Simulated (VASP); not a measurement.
# ZnO (Cmc2_1) in VASP: single point with LDA

Aim: the single point of ZnO with LDA.

Everything below comes from runs of VASP 6.6.1. Logs are shortened: lines on timing, memory, paths and dates and some standing lists are left out, and cuts for length are marked.

## 1. The cell of the first run

It takes space group Cmc2_1 (No. 36, orthorhombic). The conventional cell has a = 3.122 Å, b = 5.634 Å, c = 5.084 Å, α = 90.00°, β = 90.00°, γ = 90.00°. Zn (site symmetry m) has 4 O at 1.92 to 1.98 Å within 2.6 Å. O (site symmetry m) has 4 Zn at 1.92 to 1.98 Å within 2.6 Å.

## 2. Single point, LDA

INCAR reads:

```
PREC     = Accurate       # precision mode
ENCUT    = 600            # plane-wave cutoff, eV
EDIFF    = 1E-6           # SCF threshold, eV
ISMEAR   = 0              # smearing method
SIGMA    = 0.02           # smearing width, eV
LREAL    = False          # projectors in reciprocal space
LASPH    = True           # aspherical terms in the spheres
NELM     = 120            # most SCF steps
ALGO     = Normal         # electronic algorithm
ISIF     = 2              # what is computed and relaxed
LWAVE    = False          # write WAVECAR
LCHARG   = False          # write CHGCAR
GGA      = CA             # functional
NBANDS   = 46             # bands
GGA_COMPAT= False
```

KPOINTS reads:

```
Automatic mesh
0
Gamma
  10 6 6
```

POSCAR reads:

```
ZnO
1.0
    3.1216633697      0.0000000000      0.0000000000
    0.0000000000      5.0843394294      0.0000000000
    0.0000000000      0.0000000000      5.6339897073
Zn O
4 4
Direct
    0.0000000000      0.0001974683      0.3333333333
    0.5000000000      0.0001974683      0.8333333333
    0.5000000000      0.5001974683      0.1666666667
    0.0000000000      0.5001974683      0.6666666667
    0.0000000000      0.6218025317      0.3333333333
    0.5000000000      0.6218025317      0.8333333333
    0.5000000000      0.1218025317      0.1666666667
    0.0000000000      0.1218025317      0.6666666667
```

Potentials or basis: VASP PAW LDA potentials, release 64 (Zn, O).

Run with:

```bash
> cat potpaw_LDA.64/Zn/POTCAR potpaw_LDA.64/O/POTCAR > POTCAR
> mpirun -np 1 vasp_std > vasp.out
```

OUTCAR:

```text
PREC = Accurate
   ENCUT = 600
   EDIFF = 1E-6
   ISMEAR = 0
   LREAL = False
   LASPH = True
   NELM = 120
   ISIF = 2
   GGA = CA

 ion  position               nearest neighbor table
   1  0.000  0.000  0.333-   7 1.92   7 1.92   5 1.92   8 1.98
   2  0.500  0.000  0.833-   8 1.92   8 1.92   6 1.92   7 1.98
   3  0.500  0.500  0.167-   5 1.92   5 1.92   7 1.92   6 1.98
   4  0.000  0.500  0.667-   6 1.92   6 1.92   8 1.92   5 1.98
   5  0.000  0.622  0.333-   3 1.92   3 1.92   1 1.92   4 1.98
   6  0.500  0.622  0.833-   4 1.92   4 1.92   2 1.92   3 1.98
   7  0.500  0.122  0.167-   1 1.92   1 1.92   3 1.92   2 1.98
   8  0.000  0.122  0.667-   2 1.92   2 1.92   4 1.92   1 1.98

  LATTYP: Found a simple orthorhombic cell.
 ALAT       =     3.1216633697
 B/A-ratio  =     1.6287276453
 C/A-ratio  =     1.8048037344

  Lattice vectors:

 A1 = (   3.1216633697,   0.0000000000,   0.0000000000)
 A2 = (   0.0000000000,   5.0843394294,   0.0000000000)
 A3 = (   0.0000000000,   0.0000000000,   5.6339897073)

Analysis of symmetry for initial positions (statically):
=====================================================================
 Subroutine PRICEL returns following result:

  LATTYP: Found a base centered orthorhombic cell.
 ALAT       =     3.1216633697
 B/A-ratio  =     1.8048037344
 C/A-ratio  =     1.6287276453

  Lattice vectors:

 A1 = (   1.5608316848,   0.0000000000,   2.8169948536)
 A2 = (   1.5608316848,   0.0000000000,  -2.8169948536)
 A3 = (   0.0000000000,   5.0843394294,   0.0000000000)

   2 primitive cells build up your supercell.

 Routine SETGRP: Setting up the symmetry group for a
 simple orthorhombic supercell.

 Subroutine GETGRP returns: Found  4 space group operations
 (whereof  2 operations were pure point group operations)
 out of a pool of  8 trial point group operations.

The static configuration has the point symmetry C_1h.
 The point group associated with its full space group is C_2v.

Analysis of symmetry for dynamics (positions and initial velocities):
=====================================================================
 Subroutine PRICEL returns following result:

  LATTYP: Found a base centered orthorhombic cell.
 ALAT       =     3.1216633697
 B/A-ratio  =     1.8048037344
 C/A-ratio  =     1.6287276453

  Lattice vectors:

 A1 = (   1.5608316848,   0.0000000000,   2.8169948536)
 A2 = (   1.5608316848,   0.0000000000,  -2.8169948536)
 A3 = (   0.0000000000,   5.0843394294,   0.0000000000)

   2 primitive cells build up your supercell.

 Routine SETGRP: Setting up the symmetry group for a
 simple orthorhombic supercell.

 Subroutine GETGRP returns: Found  4 space group operations
 (whereof  2 operations were pure point group operations)
 out of a pool of  8 trial point group operations.

The dynamic configuration has the point symmetry C_1h.
 The point group associated with its full space group is C_2v.

 Subroutine INISYM returns: Found  4 space group operations
 (whereof  2 operations are pure point group operations),
 and found     2 'primitive' translations

----------------------------------------------------------------------------------------

                                     Primitive cell

  volume of cell :      44.7102

  direct lattice vectors                    reciprocal lattice vectors
     1.560831685  0.000000000  2.816994854     0.320342036  0.000000000  0.177494112
     1.560831685  0.000000000 -2.816994854     0.320342036  0.000000000 -0.177494112
     0.000000000  5.084339429  0.000000000     0.000000000  0.196682384  0.000000000

  length of vectors
     3.220505481  3.220505481  5.084339429     0.366228317  0.366228317  0.196682384

  position of ions in fractional coordinates (direct lattice)
     0.333333333  0.666666667  0.000197468
     0.666666667  0.333333333  0.500197468
     0.333333333  0.666666667  0.621802532
     0.666666667  0.333333333  0.121802532

  ion indices of the primitive-cell ions
   primitive index   ion index
                 1           1
                 2           4
                 3           5
                 4           8

----------------------------------------------------------------------------------------

 KPOINTS: Automatic mesh

Automatic generation of k-mesh.
 Grid dimensions read from file:
 generate k-points for:   10    6    6

 Generating k-lattice:

  Cartesian coordinates                     Fractional coordinates (reciprocal lattice)
     0.032034204  0.000000000  0.000000000     0.100000000  0.000000000  0.000000000
     0.000000000  0.032780397  0.000000000     0.000000000  0.166666667  0.000000000
     0.000000000  0.000000000  0.029582352     0.000000000  0.000000000  0.166666667

  Length of vectors
     0.032034204  0.032780397  0.029582352

  Shift w.r.t. Gamma in fractional coordinates (k-lattice)
     0.000000000  0.000000000  0.000000000

 Subroutine IBZKPT returns following result:
 ===========================================

 Found     96 irreducible k-points:

 Following reciprocal coordinates:
            Coordinates               Weight
  0.000000  0.000000  0.000000      1.000000
  0.100000  0.000000  0.000000      2.000000
  0.200000  0.000000  0.000000      2.000000
  0.300000  0.000000  0.000000      2.000000
  0.400000  0.000000  0.000000      2.000000
  0.500000  0.000000  0.000000      1.000000
[... 16 lines left out ...]
  0.400000  0.500000  0.000000      2.000000
  0.500000  0.500000  0.000000      1.000000
 [... further k-points ...]
   k-points           NKPTS =     96   k-points in BZ     NKDIM =     96   number of bands    NBANDS=     46
   number of dos      NEDOS =    301   number of ions     NIONS =      8
   total plane-waves  NPLWV =  56448
   dimension x,y,z NGX =    28 NGY =   42 NGZ =   48
   dimension x,y,z NGXF=    56 NGYF=   84 NGZF=   96
   ions per type =               4   4
   NGX,Y,Z   is equivalent  to a cutoff of  14.91, 13.73, 14.16 a.u.
   NGXF,Y,Z  is equivalent  to a cutoff of  29.82, 27.47, 28.33 a.u.
 SYSTEM =  unknown system
   PREC   = accura    normal or accurate (medium, high low for compatibility)
   ISTART =      0    job   : 0-new  1-cont  2-samecut
   ICHARG =      2    charge: 1-file 2-atom 10-const
   ISPIN  =      1    spin polarized calculation?
   LNONCOLLINEAR =      F non collinear calculations
   LSORBIT =      F    spin-orbit coupling
   LASPH  =      T    aspherical Exc in radial PAW
   ENCUT  =  600.0 eV  44.10 Ry    6.64 a.u.   6.23 10.15 11.25*2*pi/ulx,y,z
   NELM   =    120;   NELMIN=  2; NELMDL= -5     # of ELM steps
   EDIFF  = 0.1E-05   stopping-criterion for ELM
   LREAL  =      F    real-space projection
   EDIFFG = 0.1E-04   stopping-criterion for IOM
   NSW    =      0    number of steps for IOM
   IBRION =     -1    ionic relax: 0-MD 1-quasi-New 2-CG
   NFREE  =      0    steps in history (QN), initial steepest desc. (CG)
   ISIF   =      2    stress and relaxation
   ISYM   =      2    0-nonsym 1-usesym 2-fastsym
   POTIM  = 0.5000    time-step for ionic-motion
   TEBEG  =    0.0;   TEEND  =   0.0 temperature during run
   PSTRESS=    0.0 pullay stress
   NELECT =      72.0000    total number of electrons
   NUPDOWN=      -1.0000    fix difference up-down
   EMIN   =  10.00;   EMAX   =-10.00  energy-range for DOS
   EFERMI =   0.00;   METHOD = LEGACY
   ISMEAR =     0;   SIGMA  =   0.02  broadening in eV -4-tet -1-fermi 0-gaus
   EFERMI_NEDOS =   21; number of points for ismear=-14 and -15
   IALGO  =     38    algorithm
   IMIX   =      4    mixing-type and parameters
     AMIX     =   0.40;   BMIX     =  1.00
     AMIX_MAG =   1.60;   BMIX_MAG =  1.00
  volume/ion in A,a.u.               =      11.18        75.43
  Fermi-wavevector in a.u.,A,eV,Ry     =   1.523024  2.878098 31.560107  2.319602
  Thomas-Fermi vector in A             =   2.631524
   LORBIT       =      0    0 simple, 1 ext, 2 COOP (PROOUT), +10 PAW based schemes
   GGA     = CA    functional components
   LHFCALC =     F    Hartree Fock is set to
   AEXX    =    0.0000 exact exchange contribution
   IVDW    =     0    specifies the selected vdW correction
   LEPSILON=     F    determine dielectric tensor
   LRPA    =     F    only Hartree local field effects (RPA)
 non-spin polarized calculation
 Gauss-broadening in eV      SIGMA  =   0.02
  energy-cutoff  :      600.00
  volume of cell :       89.42
 maximum number of plane-waves:      3016
 NGX is ok and might be reduce to    28
   NGX = 13   NGY = 21   NGZ = 23

 number of electron      72.0000014 magnetization

 Free energy of the ion-electron system (eV)
  ---------------------------------------------------
  ext. energy  EPLUGINS =         0.00000000
  ---------------------------------------------------
  free energy    TOTEN  =       -42.24666133 eV

  energy without entropy =      -42.24666133  energy(sigma->0) =      -42.24666133

 E-fermi :   1.6959     XC(G=0): -11.7985

 val. band max:        1.5383670603   @ k =   0.0000   0.0000   0.0000
 cond. band min:       2.3157136185   @ k =   0.0000   0.0000   0.0000
 fundamental gap:      0.7773465582
 Fermi energy:         1.6958931067

 k-point     1 :       0.0000    0.0000    0.0000
  band No.  band energies     occupation
      1     -16.8627      2.00000
      2     -16.0928      2.00000
      3     -15.9724      2.00000
      4     -15.7820      2.00000
      5      -4.9426      2.00000
      6      -4.8791      2.00000
[... 38 lines left out ...]
     45      13.7721      0.00000
     46      14.0962      0.00000

 k-point     2 :       0.1000    0.0000    0.0000
  band No.  band energies     occupation
      1     -16.8109      2.00000
      2     -16.0645      2.00000
      3     -15.9494      2.00000
      4     -15.7797      2.00000
      5      -4.8886      2.00000
      6      -4.7613      2.00000
[... 38 lines left out ...]
     45      13.7968      0.00000
     46      13.8358      0.00000

 k-point     3 :       0.2000    0.0000    0.0000
  band No.  band energies     occupation
      1     -16.6656      2.00000
      2     -15.9882      2.00000
      3     -15.8891      2.00000
      4     -15.7807      2.00000
      5      -4.7997      2.00000
      6      -4.7723      2.00000
[... 1018 lines left out ...]
     45      10.7818      0.00000
     46      10.7818      0.00000

 k-point    24 :       0.5000    0.5000    0.0000
  band No.  band energies     occupation
      1     -15.8760      2.00000
      2     -15.8760      2.00000
      3     -15.8760      2.00000
      4     -15.8760      2.00000
      5      -4.9673      2.00000
      6      -4.9673      2.00000
[... 38 lines left out ...]
     45      11.6134      0.00000
     46      11.6134      0.00000

 [... further k-points ...]
[... 5 lines left out ...]
  --------------------------------------------------------------------------------------
  -------------------------------------------------------------------------------------
  Total        3.6540099      3.3479733     -0.9545350      0.0000000      0.0000000      0.0000000
  in kB       65.4701973     59.9868302    -17.1027441      0.0000000      0.0000000      0.0000000
  external PRESSURE =      36.1180945 kB  Pullay stress =       0.0000000 kB

 VOLUME and BASIS-vectors are now :
 -----------------------------------------------------------------------------
  energy-cutoff  :      600.00
  volume of cell :       89.42
      direct lattice vectors                 reciprocal lattice vectors
     3.121663370  0.000000000  0.000000000     0.320342036  0.000000000  0.000000000
     0.000000000  5.084339429  0.000000000     0.000000000  0.196682384  0.000000000
     0.000000000  0.000000000  5.633989707     0.000000000  0.000000000  0.177494112

 POSITION                                       TOTAL-FORCE (eV/Angst)
 -----------------------------------------------------------------------------------
      0.00000      0.00100      1.87800         0.000000      0.136939      0.335279
      1.56083      0.00100      4.69499         0.000000      0.136939      0.335279
      1.56083      2.54317      0.93900         0.000000      0.136939     -0.335279
      0.00000      2.54317      3.75599         0.000000      0.136939     -0.335279
      0.00000      3.16146      1.87800         0.000000     -0.136939      0.376055
      1.56083      3.16146      4.69499         0.000000     -0.136939      0.376055
      1.56083      0.61929      0.93900        -0.000000     -0.136939     -0.376055
      0.00000      0.61929      3.75599         0.000000     -0.136939     -0.376055
 -----------------------------------------------------------------------------------
    total drift:                                0.000000      0.000921      0.000014

  FREE ENERGIE OF THE ION-ELECTRON SYSTEM (eV)
  ---------------------------------------------------
  free  energy   TOTEN  =       -42.2466613316 eV

  energy  without entropy=      -42.2466613316  energy(sigma->0) =      -42.24666133
```

Run time: 14 min. Hardware: 1 thread of Intel Xeon 8259CL, shared host; peak memory 0.44 GiB.

What came out:

```
Free energy            : -42.2467 eV
Pressure               : 3.6 GPa
Largest force          : 0.400 eV/Å
Band gap on the k mesh : 0.78 eV
```

Forces in eV/Å, atoms in the order of the input:
```
Zn   0.000  0.137  0.335
Zn   0.000  0.137  0.335
Zn   0.000  0.137 -0.335
Zn   0.000  0.137 -0.335
O    0.000 -0.137  0.376
O    0.000 -0.137  0.376
O    0.000 -0.137 -0.376
O    0.000 -0.137 -0.376
```

Levels at points of the mesh, in eV from the valence-band top:
```tsv
k point	band 33	band 34	band 35	band 36	band 37	band 38	band 39	band 40
(0.00, 0.00, 0.00)	-0.82	-0.14	-0.14	0.00	0.78	5.22	5.95	6.77
(0.50, 0.00, 0.00)	-1.51	-1.51	-1.44	-1.44	6.03	6.03	7.63	7.63
(0.00, 0.50, 0.00)	-0.59	-0.59	-0.45	-0.45	3.47	3.47	5.67	5.67
(0.50, 0.50, 0.00)	-1.43	-1.43	-1.43	-1.43	6.50	6.50	6.50	6.50
(0.00, 0.00, 0.50)	-0.63	-0.63	-0.39	-0.39	3.25	3.25	7.16	7.16
(0.50, 0.00, 0.50)	-1.48	-1.48	-1.04	-1.04	5.83	5.83	6.64	6.64
(0.00, 0.50, 0.50)	-0.99	-0.99	-0.99	-0.99	4.79	4.79	4.79	4.79
(0.50, 0.50, 0.50)	-1.52	-1.52	-1.52	-1.52	5.59	5.59	5.59	5.59
```

Caveat: the stress differs along the axes, from -2 to 7 GPa; semilocal functionals underestimate gaps, and a narrow one can read as zero.
